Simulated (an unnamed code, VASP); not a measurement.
## Si5Br2: VASP beside the unnamed code

```xyz
7
Lattice="4.5166 0.0000 0.0000 0.0000 4.5166 0.0000 0.0000 0.0000 6.8566" Properties=species:S:1:pos:R:3 pbc="T T T"
Si    0.0000    2.2583    0.0000
Si    2.2583    0.0000    0.0000
Si    0.0000    0.0000    1.1677
Si    0.0000    0.0000    5.6889
Si    2.2583    2.2583    3.4283
Br    2.2583    2.2583    4.8475
Br    2.2583    2.2583    2.0091
```

Alike in both runs: task relaxation of cell and atoms; functional PBE; k mesh 4 × 4 × 4; occupations gaussian, width 0.1 eV; no spin polarisation.

```csv
,VASP,unnamed code
version,VASP 6.6.1,unnamed code
potentials or method,"VASP PAW PBE potentials, release 64 (Si, Br)","scalar-relativistic, plane waves, PAW"
plane-wave cutoff (eV),600,420
valence electrons in the cell,34,34
```

|  | VASP | unnamed code | unnamed code less VASP |
| --- | --- | --- | --- |
| gap on the k mesh at the Fermi level, each at its own relaxed structure (eV) | none | none | - |
| relaxed volume (Å³/atom) | 23.33 | 23.39 | +0.062 |
| relaxed length of the cell vector where the two differ most in proportion (Å) | 12.213 | 12.264 | +0.0510 |

A gap of «none» marks a metal or a gap that the smearing closes.

Noted on VASP's run: the volume moved by over 15 %.

Time and hardware:

|  | VASP | unnamed code |
| --- | --- | --- |
| wall time | not given | 123 s |
| run on | 1 core | 1 thread |
| processor | AMD EPYC 9R45 (Zen 5) | Arm Neoverse V1 |
| launch command | `mpirun -np 1 vasp_std > vasp.out` | `dft run input.yaml --threads 1 --pin off --max-ram 2048MiB --backend cpu --events-out ev --progress --plain --runs-dir out` |

Each run was timed once on a host shared with other jobs, which can slow it. The unnamed code's time covers its whole relaxation, of 24 steps. The unnamed code was a development build.
